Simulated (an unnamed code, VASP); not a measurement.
# Two plane-wave programs on CaMg

INCAR

```
SYSTEM = CaMg
PREC = Accurate ; ENCUT = 520
EDIFF = 1E-7 ; ISMEAR = 0
SIGMA = 0.15 ; LREAL = .FALSE.
LASPH = .TRUE. ; NELM = 80
ALGO = Normal ; ISIF = 2
LWAVE = .FALSE. ; LCHARG = .FALSE.
GGA = CA ; NBANDS = 13
```

KPOINTS

```
regular mesh
0
G
  14 14 14
  0 0 0
```

File POSCAR:

```
CaMg
1.0
    3.7158801270      0.0000000000      0.0000000000
    0.0000000000      3.7158801270      0.0000000000
    0.0000000000      0.0000000000      3.7158801270
Ca Mg
1 1
Direct
    0.0000000000      0.0000000000      0.0000000000
    0.5000000000      0.5000000000      0.5000000000
```

Input for the unnamed code:

```yaml
crystal:
  lattice:
    - [3.715880127, 0.0, 0.0]
    - [0.0, 3.715880127, 0.0]
    - [0.0, 0.0, 3.715880127]
  atoms:
    - { symbol: Ca, position: [0.0, 0.0, 0.0] }
    - { symbol: Mg, position: [0.5, 0.5, 0.5] }
basis:
  ecutwfc: 520.0
kpoints:
  mp_grid: { grid: [14, 14, 14] }
hamiltonian:
  xc: lda
scf:
  occupations: { method: gaussian, width: 0.15 }
output:
  forces: true
  stress: true
  eigenvalues: true
```

Alike in both runs: task single point; functional LDA; k mesh 14 × 14 × 14; occupations gaussian, width 0.15 eV; no spin polarisation.

```csv
,VASP,unnamed code
version,VASP 6.6.1,unnamed code
potentials or method,"VASP PAW LDA potentials, release 64 (Ca_sv, Mg)","scalar-relativistic, plane waves, PAW"
plane-wave cutoff (eV),520,520
valence electrons in the cell,12,20
```

|  | VASP | unnamed code | unnamed code less VASP |
| --- | --- | --- | --- |
| gap on the k mesh at the Fermi level (eV) | none | none | - |
| pressure (GPa) | 3.9 | 4.0 | +0.10 |

LDA's correlation is that of Perdew and Zunger in VASP and of Perdew and Wang (1992) in the unnamed code. A gap of «none» marks a metal or a gap that the smearing closes. VASP's potentials hold 12 valence electrons a cell and the unnamed code's 20, so a difference there can come from the potentials and not from the codes.

Time and hardware:

|  | unnamed code | VASP |
| --- | --- | --- |
| wall time | 3.3 s | not given |
| run on | 1 thread | 1 core |
| processor | Intel Xeon Platinum 8488C (Sapphire Rapids) | Intel Xeon 6975P-C (Granite Rapids) |
| launch command | `dft run input.yaml --threads 1 --pin off --max-ram 2048MiB --backend cpu --events-out ev --progress --plain --runs-dir out` | `mpirun -np 1 vasp_std > vasp.out` |

Each run was timed once on a shared host, so it is rough. A time includes anything else that the run computed. The unnamed code was a development build.
